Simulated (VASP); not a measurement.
# Al12Cl in VASP: further runs

Al12Cl is run at these levels: PBEsol; tasks: single point.

All numbers are computed with VASP 6.6.1; they aren't measurements. Logs are shortened: lines on timing, memory, paths and dates and some standing lists are left out, and cuts for length are marked.

## Step 1: The cell of the first run

The cell holds a slab with vacuum, 13 atoms: a = 5.728 Å, b = 5.728 Å, c = 16.677 Å, α = 90.00°, β = 90.00°, γ = 60.00°.

## Step 2: Single point, PBEsol

Input file INCAR:

```
PREC = Accurate
ENCUT = 400
EDIFF = 1E-6
ISMEAR = 0
SIGMA = 0.05
LREAL = False
LASPH = True
NELM = 120
ALGO = Normal
ISIF = 2
LWAVE = False
LCHARG = False
GGA = PS
NBANDS = 34
GGA_COMPAT = False
NELMDL = -8
```

Input file KPOINTS:

```
Automatic mesh
0
Gamma
  3 3 1
```

Input file POSCAR:

```
Al12Cl
1.0
    5.7275650000      0.0000000000      0.0000000000
    2.8637820000      4.9602170000      0.0000000000
    0.0000000000      0.0000000000     16.6765370000
Al Cl
12 1
Direct
    0.1666666208      0.1666667003      0.0599644878
    0.6666667081      0.1666667003      0.0599644878
    0.1666666712      0.6666665995      0.0599644878
    0.6666667585      0.6666665995      0.0599644878
   -0.1660150375      0.3348561162      0.1989237934
    0.3343270005      0.3342539248      0.1929894078
   -0.1660406430      0.8338862997      0.1991497995
    0.3349214813      0.8339159355      0.1989155782
    0.0009965193      0.0008832275      0.3327118214
    0.4885503779      0.0250706774      0.3344491125
    0.0252057224      0.4884298409      0.3344543295
    0.4886053404      0.4884977814      0.3342261646
    0.6694907716      0.6692685018      0.4426306853
```

Potentials or basis: VASP PAW PBE potentials, release 64 (Al, Cl).

Launch:

```console
cat potpaw_PBE.64/Al/POTCAR potpaw_PBE.64/Cl/POTCAR > POTCAR
mpirun -np 1 vasp_std > vasp.out
```

OUTCAR:

```text
PREC = Accurate
   ENCUT = 400
   EDIFF = 1E-6
   ISMEAR = 0
   LREAL = False
   LASPH = True
   NELM = 120
   ISIF = 2
   GGA = PS
   NELMDL = -8

 ion  position               nearest neighbor table
   1  0.167  0.167  0.060-   6 2.77   5 2.84   8 2.84   2 2.86   4 2.86   3 2.86   3 2.86   2 2.86
                             4 2.86
   2  0.667  0.167  0.060-   6 2.76   7 2.85   5 2.85   1 2.86   4 2.86   3 2.86   3 2.86   4 2.86
                             1 2.86
   3  0.167  0.667  0.060-   6 2.76   7 2.85   8 2.85   4 2.86   1 2.86   2 2.86   2 2.86   1 2.86
                             4 2.86
   4  0.667  0.667  0.060-   8 2.84   5 2.84   7 2.85   3 2.86   1 2.86   2 2.86   2 2.86   3 2.86
                             1 2.86
   5  0.834  0.335  0.199-   9 2.78  12 2.84  11 2.84   4 2.84   1 2.84   2 2.85   7 2.86   8 2.86
                             6 2.87   6 2.87   8 2.87   7 2.87
   6  0.334  0.334  0.193-   2 2.76   3 2.76   1 2.77  12 2.81  11 2.81  10 2.81   8 2.87   5 2.87
                             7 2.87   7 2.87   8 2.87   5 2.87
   7  0.834  0.834  0.199-   9 2.78  10 2.84  11 2.84   3 2.85   2 2.85   4 2.85   5 2.86   8 2.86
                             6 2.87   6 2.87   8 2.87   5 2.87
   8  0.335  0.834  0.199-   9 2.78  12 2.84  10 2.84   4 2.84   1 2.84   3 2.85   7 2.86   5 2.86
                             6 2.87   6 2.87   5 2.87   7 2.87
   9  0.001  0.001  0.333-   7 2.78   8 2.78   5 2.78  10 2.86  11 2.86  12 2.87  12 2.87  11 2.87
                            10 2.87
  10  0.489  0.025  0.334-  13 2.52  11 2.65  12 2.65   6 2.81   7 2.84   8 2.84   9 2.86   9 2.87
                            12 3.07  11 3.07
  11  0.025  0.488  0.334-  13 2.52  10 2.65  12 2.65   6 2.81   7 2.84   5 2.84   9 2.86   9 2.87
                            12 3.07  10 3.07
  12  0.489  0.488  0.334-  13 2.55  11 2.65  10 2.65   6 2.81   5 2.84   8 2.84   9 2.87   9 2.87
                            10 3.07  11 3.07
  13  0.669  0.669  0.443-  11 2.52  10 2.52  12 2.55

  LATTYP: Found a hexagonal cell.
 ALAT       =     5.7275649303
 C/A-ratio  =     2.9116277516

  Lattice vectors:

 A1 = (  -2.8637820000,  -4.9602170000,   0.0000000000)
 A2 = (   5.7275650000,   0.0000000000,   0.0000000000)
 A3 = (   0.0000000000,   0.0000000000,  16.6765370000)

Analysis of symmetry for initial positions (statically):
=====================================================================
 Subroutine PRICEL returns:
 Original cell was already a primitive cell.

 Routine SETGRP: Setting up the symmetry group for a
 hexagonal supercell.

 Subroutine GETGRP returns: Found  1 space group operations
[... 134 lines left out ...]
   ISMEAR =     0;   SIGMA  =   0.05  broadening in eV -4-tet -1-fermi 0-gaus
   EFERMI_NEDOS =   21; number of points for ismear=-14 and -15
   IALGO  =     38    algorithm
   IMIX   =      4    mixing-type and parameters
     AMIX     =   0.40;   BMIX     =  1.00
     AMIX_MAG =   1.60;   BMIX_MAG =  1.00
  volume/ion in A,a.u.               =      36.44       245.94
  Fermi-wavevector in a.u.,A,eV,Ry     =   0.735708  1.390286  7.364374  0.541266
  Thomas-Fermi vector in A             =   1.828970
   LORBIT       =      0    0 simple, 1 ext, 2 COOP (PROOUT), +10 PAW based schemes
   GGA     = PS    functional components
   LHFCALC =     F    Hartree Fock is set to
   AEXX    =    0.0000 exact exchange contribution
   IVDW    =     0    specifies the selected vdW correction
   LEPSILON=     F    determine dielectric tensor
   LRPA    =     F    only Hartree local field effects (RPA)
 non-spin polarized calculation
 Gauss-broadening in eV      SIGMA  =   0.05
  energy-cutoff  :      400.00
  volume of cell :      473.78
 maximum number of plane-waves:      8623
 NGX is ok and might be reduce to    40

 number of electron      43.0000002 magnetization

 Free energy of the ion-electron system (eV)
  ---------------------------------------------------
  ext. energy  EPLUGINS =         0.00000000
  ---------------------------------------------------
  free energy    TOTEN  =       -49.65425412 eV

  energy without entropy =      -49.63591290  energy(sigma->0) =      -49.64508351

 E-fermi :   1.3229     XC(G=0):  -5.6405

 val. band max:        1.1667280255   @ k =   0.3333   0.3333   0.0000
 cond. band min:       1.3264797783   @ k =   0.3333   0.3333   0.0000
 fundamental gap:      0.1597517528
 Fermi energy:         1.3228545761

 k-point     1 :       0.0000    0.0000    0.0000
  band No.  band energies     occupation
      1     -15.5874      2.00000
      2      -9.1847      2.00000
      3      -7.4426      2.00000
      4      -5.0975      2.00000
      5      -4.4533      2.00000
      6      -4.4277      2.00000
[... 169 lines left out ...]
     32       4.7385      0.00000
     33       4.7788      0.00000
 [bands above 33 left out]

------------------------ aborting loop because EDIFF is reached ----------------------------------------

  FORCE on cell =-STRESS in cart. coord.  units (eV):
  Direction    XX          YY          ZZ          XY          YZ          ZX
  --------------------------------------------------------------------------------------
  -------------------------------------------------------------------------------------
  Total       -2.6666159     -2.7090832      0.0321941      0.0377807     -0.0106696     -0.0218910
  in kB       -9.0176728     -9.1612839      0.1088704      0.1277626     -0.0360813     -0.0740286
  external PRESSURE =      -6.0233621 kB  Pullay stress =       0.0000000 kB

 VOLUME and BASIS-vectors are now :
 -----------------------------------------------------------------------------
  energy-cutoff  :      400.00
  volume of cell :      473.78
      direct lattice vectors                 reciprocal lattice vectors
     5.727565000  0.000000000  0.000000000     0.174594265 -0.100802024  0.000000000
     2.863782000  4.960217000  0.000000000     0.000000000  0.201604083  0.000000000
     0.000000000  0.000000000 16.676537000     0.000000000  0.000000000  0.059964488

 POSITION                                       TOTAL-FORCE (eV/Angst)
 -----------------------------------------------------------------------------------
      1.43189      0.82670      1.00000        -0.105535     -0.060882     -0.111175
      4.29567      0.82670      1.00000         0.116283     -0.069358     -0.120719
      2.86378      3.30681      1.00000        -0.001966      0.135006     -0.120509
      5.72757      3.30681      1.00000         0.002112      0.001154      0.338264
      5.73566      1.66096      3.31736        -0.003515      0.000144      0.001409
      2.87211      1.65797      3.21839        -0.002860     -0.001723     -0.003030
      7.16462      4.13626      3.32113        -0.004276     -0.002435     -0.001415
      4.30644      4.13640      3.31722        -0.001550     -0.003137      0.001600
      0.00824      0.00438      5.54848         0.000609      0.000372      0.003610
      2.87000      0.12436      5.57745         0.000135     -0.011012      0.003610
      1.54312      2.42272      5.57754        -0.009933      0.005838      0.003598
      4.19747      2.42305      5.57374         0.010332      0.005922      0.004192
      5.75119      3.31972      7.38155         0.000163      0.000111      0.000565
 -----------------------------------------------------------------------------------
    total drift:                               -0.000023     -0.000010     -0.000490

  FREE ENERGIE OF THE ION-ELECTRON SYSTEM (eV)
  ---------------------------------------------------
  free  energy   TOTEN  =       -49.6542541170 eV

  energy  without entropy=      -49.6359128996  energy(sigma->0) =      -49.64508351
```

OSZICAR:

```text
N       E                     dE             d eps       ncg     rms          rms(c)
DAV:   1     0.128730202140E+03    0.12873E+03   -0.12091E+04   340   0.759E+02
DAV:   2    -0.359213390094E+02   -0.16465E+03   -0.15852E+03   466   0.146E+02
DAV:   3    -0.515645097309E+02   -0.15643E+02   -0.15159E+02   464   0.401E+01
[... 16 lines left out ...]
DAV:  20    -0.496541685557E+02   -0.26910E-03   -0.13114E-05   454   0.169E-02    0.542E-03
DAV:  21    -0.496542313000E+02   -0.62744E-04   -0.63191E-06   406   0.950E-03    0.417E-03
DAV:  22    -0.496542464111E+02   -0.15111E-04   -0.11073E-06   352   0.396E-03    0.150E-03
DAV:  23    -0.496542531593E+02   -0.67483E-05   -0.62190E-07   326   0.323E-03    0.158E-03
DAV:  24    -0.496542541170E+02   -0.95762E-06   -0.15692E-07   368   0.167E-03
   1 F= -.49654254E+02 E0= -.49645084E+02  d E =-.183412E-01
```

stdout:

```text
POSCAR found type information on POSCAR AlCl
 POSCAR found :  2 types and      13 ions
 scaLAPACK will be used
 -----------------------------------------------------------------------------
|                                                                             |
|                                                                             |
|     You enforced a specific xc type in the INCAR file but a different       |
|     I HOPE YOU KNOW WHAT YOU ARE DOING!                                     |
|                                                                             |
 -----------------------------------------------------------------------------

 LDA part: xc-table for (Slater+PW92), standard interpolation
 POSCAR, INCAR and KPOINTS ok, starting setup
 FFT: planning ... GRIDC
 FFT: planning ... GRID_SOFT
 FFT: planning ... GRID
 WAVECAR not read
 entering main loop
```

Wall time 3.7 min (1 thread of Intel Xeon 8259CL, shared host); peak memory 0.42 GiB.

What came out:

| Quantity | Value |
| --- | --- |
| Free energy | -49.6543 eV |
| Largest force | 0.338 eV/Å |
| Band gap on the k mesh | zero (an odd number of electrons rules out a gap without spin polarisation) |

Forces in eV/Å, atoms in the order of the input:
```
Al  -0.106 -0.061 -0.111
Al   0.116 -0.069 -0.121
Al  -0.002  0.135 -0.121
Al   0.002  0.001  0.338
Al  -0.004  0.000  0.001
Al  -0.003 -0.002 -0.003
Al  -0.004 -0.002 -0.001
Al  -0.002 -0.003  0.002
Al   0.001  0.000  0.004
Al   0.000 -0.011  0.004
Al  -0.010  0.006  0.004
Al   0.010  0.006  0.004
Cl   0.000  0.000  0.001
```

Levels at points of the mesh, in eV from the Fermi level:
| k point | band 18 | band 19 | band 20 | band 21 | band 22 | band 23 | band 24 | band 25 |
| --- | --- | --- | --- | --- | --- | --- | --- | --- |
| (0.00, 0.00, 0.00) | -2.58 | -2.57 | -1.75 | -0.30 | -0.29 | -0.23 | 0.47 | 0.47 |

Caveat: the k points lie up to 0.42 Å⁻¹ apart, too coarse for converged energies and pressures of a metal; there is no dipole correction, which matters where the two faces differ; the PAW data sets were made with another functional, which shifts forces and pressure a little.

## Step 3: Single point, PBEsol

Input file INCAR:

```
SYSTEM = Al12Cl
ALGO     = Normal         ! electronic algorithm
EDIFF    = 1E-6           ! SCF threshold, eV
ENCUT    = 400            ! plane-wave cutoff, eV
GGA      = PS             ! functional
GGA_COMPAT= .FALSE.      
ISIF     = 2              ! what is computed and relaxed
ISMEAR   = 0              ! smearing method
LASPH    = .TRUE.         ! aspherical terms in the spheres
LCHARG   = .FALSE.        ! write CHGCAR
LREAL    = .FALSE.        ! projectors in reciprocal space
LWAVE    = .FALSE.        ! write WAVECAR
NBANDS   = 34             ! bands
NELM     = 120            ! most SCF steps
NELMDL   = -8           
PREC     = Accurate       ! precision mode
SIGMA    = 0.05           ! smearing width, eV
```

Input file KPOINTS:

```
k-points
0
G
  3 3 1
  0 0 0
```

Input file POSCAR:

```
Al12Cl
1.0
    5.7275650000      0.0000000000      0.0000000000
    2.8637820000      4.9602170000      0.0000000000
    0.0000000000      0.0000000000     16.6765370000
Al Cl
12 1
Direct
    0.1666666208      0.1666667003      0.0599644878
    0.6666667081      0.1666667003      0.0599644878
    0.1666666712      0.6666665995      0.0599644878
    0.6666667585      0.6666665995      0.0599644878
   -0.1656730868      0.3342539248      0.1929894078
    0.3339848752      0.3348561162      0.1989237934
   -0.1650786060      0.8339159355      0.1989155782
    0.3339592697      0.8338862997      0.1991497995
   -0.0114497093      0.0250706774      0.3344491125
    0.5009966066      0.0008832275      0.3327118214
   -0.0113945723      0.4884977814      0.3342261646
    0.5252058097      0.4884298409      0.3344543295
    1.1694906843      0.6692685018      0.4426306853
```

Potentials or basis: VASP PAW PBE potentials, release 64 (Al, Cl).

Launch:

```console
cat potpaw_PBE.64/Al/POTCAR potpaw_PBE.64/Cl/POTCAR > POTCAR
mpirun -np 1 vasp_std > vasp.out
```

Wall time 4.2 min (1 thread of Intel Xeon 8259CL, shared host); peak memory 0.42 GiB.

The run converged. Its results:

| Item | Value |
| --- | --- |
| Free energy | -49.6543 eV |
| Largest force | 0.338 eV/Å |
| Band gap on the k mesh | zero (an odd number of electrons rules out a gap without spin polarisation) |

Forces on the atoms (eV/Å):
```
Al   0.116 -0.069 -0.121
Al  -0.106 -0.061 -0.111
Al   0.002  0.001  0.338
Al  -0.002  0.135 -0.121
Al  -0.003 -0.002 -0.003
Al  -0.004  0.000  0.001
Al  -0.002 -0.003  0.002
Al  -0.004 -0.002 -0.001
Al   0.000 -0.011  0.004
Al   0.001  0.000  0.004
Al   0.010  0.006  0.004
Al  -0.010  0.006  0.004
Cl   0.000  0.000  0.001
```

Levels at points of the mesh, in eV from the Fermi level:
```
           k point  band 18  band 19  band 20  band 21  band 22  band 23  band 24  band 25
(0.00, 0.00, 0.00)    -2.58    -2.57    -1.75    -0.30    -0.29    -0.23     0.47     0.47
```

Caveat: the k points lie up to 0.42 Å⁻¹ apart, too coarse for converged energies and pressures of a metal; there is no dipole correction, which matters where the two faces differ; the PAW data sets were made with another functional, which shifts forces and pressure a little.

The gap in the log of VASP goes by the Fermi energy; the results here count the filled bands.